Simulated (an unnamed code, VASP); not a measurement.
## Two plane-wave programs on Be3CCl2

The input INCAR:

```
PREC     = Accurate       # precision mode
ENCUT    = 1300           # plane-wave cutoff, eV
EDIFF    = 1E-7           # SCF threshold, eV
ISMEAR   = 0              # smearing method
SIGMA    = 0.1            # smearing width, eV
LREAL    = False          # projectors in reciprocal space
LASPH    = True           # aspherical terms in the spheres
NELM     = 120            # most SCF steps
ALGO     = Normal         # electronic algorithm
ISIF     = 3              # what is computed and relaxed
LWAVE    = False          # write WAVECAR
LCHARG   = False          # write CHGCAR
GGA      = PE             # functional
IBRION   = 2              # ionic algorithm
NSW      = 90             # ionic steps
EDIFFG   = -0.04          # ionic threshold
GGA_COMPAT= False        
NELMIN   = 4
```

The input KPOINTS:

```
regular mesh
0
Gamma
  6 6 2
```

Contents of POSCAR:

```
Be3CCl2
1.0
    3.2890095900      0.0000000000      0.0000000000
   -1.6445048000      2.8483658600      0.0000000000
    0.0000000000      0.0000000000      8.0438972100
Be C Cl
3 1 2
Direct
    0.3333333300      0.6666666700      0.8871235500
    0.6666666700      0.3333333300      0.1128764500
    0.0000000000      0.0000000000      0.5000000000
    0.0000000000      0.0000000000      0.0000000000
    0.3333333300      0.6666666700      0.3064382200
    0.6666666700      0.3333333300      0.6935617800
```

Input for the unnamed code:

```yaml
crystal:
  lattice:
    - [3.28900959, 0.0, 0.0]
    - [-1.6445048, 2.84836586, 0.0]
    - [0.0, 0.0, 8.04389721]
  atoms:
    - { symbol: Be, position: [0.33333333, 0.66666667, 0.88712355] }
    - { symbol: Be, position: [0.66666667, 0.33333333, 0.11287645] }
    - { symbol: Be, position: [0.0, 0.0, 0.5] }
    - { symbol: C, position: [0.0, 0.0, 0.0] }
    - { symbol: Cl, position: [0.33333333, 0.66666667, 0.30643822] }
    - { symbol: Cl, position: [0.66666667, 0.33333333, 0.69356178] }
basis:
  ecutwfc: 420
kpoints:
  mp_grid: { grid: [6, 6, 2] }
hamiltonian:
  xc: pbe
scf:
  occupations: { method: gaussian, width: 0.1 }
  lower_state_search: "off"
output:
  forces: true
  stress: true
  eigenvalues: true
relax:
  adjacent_minimum: "off"
  f_tol: 0.04
  max_steps: 70
  cell: { stress_tol: 0.4 }
```

Alike in both runs: task relaxation of cell and atoms; functional PBE; k mesh 6 × 6 × 2; occupations gaussian, width 0.1 eV; no spin polarisation.

|  | VASP | unnamed code |
| --- | --- | --- |
| version | VASP 6.6.1 | unnamed code |
| potentials or method | VASP PAW PBE potentials, release 64 (Be, C_h, Cl) | scalar-relativistic, plane waves, PAW |
| plane-wave cutoff (eV) | 1300 | 420 |
| valence electrons in the cell | 24 | 24 |

|  | VASP | unnamed code | unnamed code less VASP |
| --- | --- | --- | --- |
| gap on the k mesh at the Fermi level, each at its own relaxed structure (eV) | 2.19 | 2.23 | +0.037 |
| relaxed volume (Å³/atom) | 14.73 | 15.16 | +0.429 |
| relaxed length of the cell vector where the two differ most in proportion (Å) | 10.603 | 10.896 | +0.2933 |

Noted on VASP's run: the volume moved by over 15 %.

Time and hardware:

|  | unnamed code | VASP |
| --- | --- | --- |
| wall time | 20 s | not given |
| run on | 1 thread | 1 core |
| processor | Arm Neoverse V2 | Intel Xeon Platinum 8175M (Skylake/Cascade Lake) |
| launch command | `dft run input.yaml --threads 1 --pin off --max-ram 2048MiB --backend cpu --events-out ev --progress --plain --runs-dir out` | `mpirun -np 1 vasp_std > vasp.out` |

Each time is that of a single run on a shared host, so it is rough. The unnamed code's time covers its whole relaxation, of 13 steps. The unnamed code was a development build.
